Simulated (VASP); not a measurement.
Input of a VASP 6.6.1 run:

INCAR

```
PREC = Accurate
ENCUT = 520
EDIFF = 1E-6
ISMEAR = 0
SIGMA = 0.05
LREAL = Auto
LASPH = T
NELM = 60
ALGO = Normal
ISIF = 2
LWAVE = F
LCHARG = T
LDIPOL = T
IDIPOL = 3
DIPOL = 0.5 0.5 0.496
GGA = PE
IVDW = 12
LELF = T
LVHAR = T
LVACPOTAV = T
NBANDS = 82
```

KPOINTS

```
Automatic mesh
0
Gamma
  2 2 1
```

The input POSCAR:

```
Si6F
1.0
    7.6671877233      0.0000000000      0.0000000000
    0.0000000000      7.6671877233      0.0000000000
    0.0000000000      0.0000000000     24.5309005398
Si F
24 4
Direct
    0.4065111020      0.2500000000      0.3874297230
    0.4065111020      0.7500000000      0.3874297230
    0.0934888980      0.2500000000      0.3874297230
    0.0934888980      0.7500000000      0.3874297230
    0.5000000000      0.5000000000      0.4426816737
    0.5000000000      0.0000000000      0.4426816737
    0.0000000000      0.5000000000      0.4426816737
    0.0000000000      0.0000000000      0.4426816737
    0.7497588112      0.5000000000      0.4933755234
    0.7497588112      0.0000000000      0.4933755234
    0.2506686082      0.5000000000      0.5020209869
    0.2506686082      0.0000000000      0.5020209869
    0.7587638814      0.7500000000      0.5471093598
    0.7587638814      0.2500000000      0.5471093598
    0.2472649592      0.7500000000      0.5585940015
    0.2472649592      0.2500000000      0.5585940015
   -0.0123580400      0.7500000000      0.6104049277
   -0.0123580400      0.2500000000      0.6104049277
    0.5122987373      0.7500000000      0.6080942200
    0.5122987373      0.2500000000      0.6080942200
    0.9369982383      0.0000000000      0.6649004784
    0.9369982383      0.5000000000      0.6649004784
    0.6482885341      0.0000000000      0.6403740043
    0.6482885341      0.5000000000      0.6403740043
    0.4849549748      0.2500000000      0.3262897498
    0.4849549748      0.7500000000      0.3262897498
    0.0155424738      0.2500000000      0.3262255783
    0.0155424738      0.7500000000      0.3262255783
```

Potentials or basis: VASP PAW PBE potentials, release 64 (Si, F).

Launch:

```console
$ cat potpaw_PBE.64/Si/POTCAR potpaw_PBE.64/F/POTCAR > POTCAR
$ mpirun -np 1 vasp_std > vasp.out
```

Question: Predict the band gap on the k mesh.

Answer: 0.10 eV.

Question: What does it give for the largest force?

Answer: 1.903 eV/Å.

Forces on the atoms (eV/Å):
```
Si   0.527  0.000  1.373
Si   0.527  0.000  1.373
Si  -0.522  0.000  1.355
Si  -0.522  0.000  1.355
Si  -1.484  0.000 -1.160
Si  -1.484  0.000 -1.160
Si   1.494  0.000 -1.179
Si   1.494  0.000 -1.179
Si  -0.015  0.000 -0.001
Si  -0.015  0.000 -0.001
Si  -0.002  0.000  0.005
Si  -0.002  0.000  0.005
Si   0.010  0.000 -0.002
Si   0.010  0.000 -0.002
Si   0.001  0.000  0.015
Si   0.001  0.000  0.015
Si   0.008  0.000 -0.008
Si   0.008  0.000 -0.008
Si  -0.016  0.000  0.014
Si  -0.016  0.000  0.014
Si  -0.012  0.000  0.008
Si  -0.012  0.000  0.008
Si   0.012  0.000 -0.027
Si   0.012  0.000 -0.027
F    0.075  0.000 -0.197
F    0.075  0.000 -0.197
F   -0.075  0.000 -0.196
F   -0.075  0.000 -0.196
```

The PBE+D3(BJ) single point behind this (28 atoms in its input) needed 25 min (wall time) on one MPI rank of AMD EPYC 7R13 (Zen 3). The host was shared, so the time is rough.
